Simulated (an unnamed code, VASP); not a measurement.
# In3GaP2 in VASP and in the unnamed code

Contents of INCAR:

```
SYSTEM = In3GaP2
PREC = Accurate
ENCUT = 600
EDIFF = 1E-6
ISMEAR = 0
SIGMA = 0.1
LREAL = .False.
LASPH = .True.
NELM = 100
ALGO = Normal
ISIF = 3
LWAVE = .False.
LCHARG = .False.
GGA = PE
IBRION = 2
NSW = 100
EDIFFG = -0.01
```

The input KPOINTS:

```
regular mesh
0
Gamma
  6 6 10
  0 0 0
```

POSCAR

```
In3GaP2
1.0
    6.5910772248      0.0000000000      0.0000000000
   -3.2955386124      5.7080403150      0.0000000000
    0.0000000000      0.0000000000      4.0613210912
In Ga P
3 1 2
Direct
    0.5000000000      0.5000000000      0.4502300633
    0.5000000000      0.0000000000      0.4502300633
    0.0000000000      0.5000000000      0.4502300633
    0.0000000000      0.0000000000      0.9417466864
    0.6666666667      0.3333333333      0.9506000369
    0.3333333333      0.6666666667      0.9506000369
```

Input for the unnamed code:

```yaml
crystal:
  lattice:
    - [6.5910772248, 0.0, 0.0]
    - [-3.2955386124, 5.708040315, 0.0]
    - [0.0, 0.0, 4.0613210912]
  atoms:
    - { symbol: In, position: [0.5, 0.5, 0.4502300633] }
    - { symbol: In, position: [0.5, 0.0, 0.4502300633] }
    - { symbol: In, position: [0.0, 0.5, 0.4502300633] }
    - { symbol: Ga, position: [0.0, 0.0, 0.9417466864] }
    - { symbol: P, position: [0.6666666667, 0.3333333333, 0.9506000369] }
    - { symbol: P, position: [0.3333333333, 0.6666666667, 0.9506000369] }
basis:
  ecutwfc: 420
kpoints:
  mp_grid: { grid: [6, 6, 10] }
hamiltonian:
  xc: pbe
scf:
  occupations: { method: gaussian, width: 0.1 }
output:
  forces: true
  stress: true
  eigenvalues: true
  write_density: true
  write_potential: true
  elf: true
  volumetric_format: npy
relax:
  adjacent_minimum: "off"
  f_tol: 0.01
  max_steps: 80
  cell: { stress_tol: 0.05 }
```

Change from the starting cell: species swapped into the ErCo3Ge2 type (P6mm, No. 183).

Alike in both runs: task relaxation of cell and atoms; functional PBE; k mesh 6 × 6 × 10; occupations gaussian, width 0.1 eV; no spin polarisation.

```csv
,VASP,unnamed code
version,VASP 6.6.1,unnamed code
potentials or method,"VASP PAW PBE potentials, release 64 (In_d, Ga_d, P)","scalar-relativistic, plane waves, PAW"
plane-wave cutoff (eV),600,420
valence electrons in the cell,62,62
```

|  | VASP | unnamed code | unnamed code less VASP |
| --- | --- | --- | --- |
| gap on the k mesh at the Fermi level, each at its own relaxed structure (eV) | none | none | - |
| relaxed volume (Å³/atom) | 26.08 | 26.11 | +0.036 |
| relaxed length of the cell vector where the two differ most in proportion (Å) | 6.874 | 6.877 | +0.0032 |

A gap of «none» marks a metal or a gap that the smearing closes.

How long it took:

- unnamed code: 7.5 min of wall time on 1 thread of an Intel Xeon at 2.5 GHz (Skylake/Cascade Lake), started by `dft run input.yaml --threads 1 --pin off --max-ram 2560MiB --backend cpu --events-out ev --progress --plain --runs-dir out`.

Each run was timed once on a host shared with other jobs, which can slow it. The unnamed code's time covers its whole relaxation, of 9 steps. The unnamed code was a development build.
